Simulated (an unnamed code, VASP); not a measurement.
## AlCdSbS: VASP beside the unnamed code

```xyz
16
Lattice="4.4016 0.0000 0.0000 0.0000 6.2248 0.0000 0.0000 0.0000 16.8821" Properties=species:S:1:pos:R:3 pbc="T T T"
Al    0.0000    0.0000    0.0000
Al    2.2008    3.1124    2.2008
Al    0.0000    0.0000    4.4016
Al    2.2008    3.1124    6.6024
Sb    2.2008    1.5562    0.0000
Sb    0.0000    4.6686    2.2008
Sb    2.2008    1.5562    4.4016
Sb    0.0000    4.6686    6.6024
Cd    0.0000    0.0000    8.7255
Cd    2.2008    3.1124   10.7367
Cd    0.0000    0.0000   12.7478
Cd    2.2008    3.1124   14.7590
S     2.2008    1.5562    8.7255
S     0.0000    4.6686   10.7367
S     2.2008    1.5562   12.7478
S     0.0000    4.6686   14.7590
```

Alike in both runs: task single point; functional PBE; k mesh 6 × 4 × 2; occupations gaussian, width 0.03 eV; no spin polarisation.

```csv
,VASP,unnamed code
version,VASP 6.6.1,unnamed code
potentials or method,"VASP PAW PBE potentials, release 64 (Al, Sb, Cd, S), cutoff 400 eV","scalar-relativistic, plane waves, PAW"
valence electrons in the cell,104,176
```

The unnamed code gave:

- gap on the k mesh at the Fermi level (eV): 0.58
- least direct gap on the mesh (eV): 0.58
- rms of the force components (eV/Å): 0.448

Which values does VASP return?

gap on the k mesh at the Fermi level (eV): 0.58; least direct gap on the mesh (eV): 0.58; rms of the force components (eV/Å): 0.452.

The functional is the same, so the differences come from potentials, cutoffs and numerics. VASP's potentials hold 104 valence electrons a cell and the unnamed code's 176, so a difference there can come from the potentials and not from the codes. The unnamed code's warnings: structure snapped to symmetry.

Spin-orbit coupling is off throughout.

How long it took:

|  | VASP | unnamed code |
| --- | --- | --- |
| wall time | not given | 24 s |
| run on | 1 core | 8 threads |
| processor | AMD EPYC 7R13 (Zen 3) | Intel Xeon at 2.5 GHz (Skylake/Cascade Lake) |
| launch command | `mpirun -np 1 vasp_std > vasp.out` | `dft run input.yaml --threads 8 --pin off --max-ram 22528MiB --backend cpu --events-out ev --progress --plain --runs-dir out` |

Each time is that of a single run on a host shared with other jobs, which can slow it. A run may also have computed things that aren't shown. The unnamed code was a development build. These times show the scale of the cost.
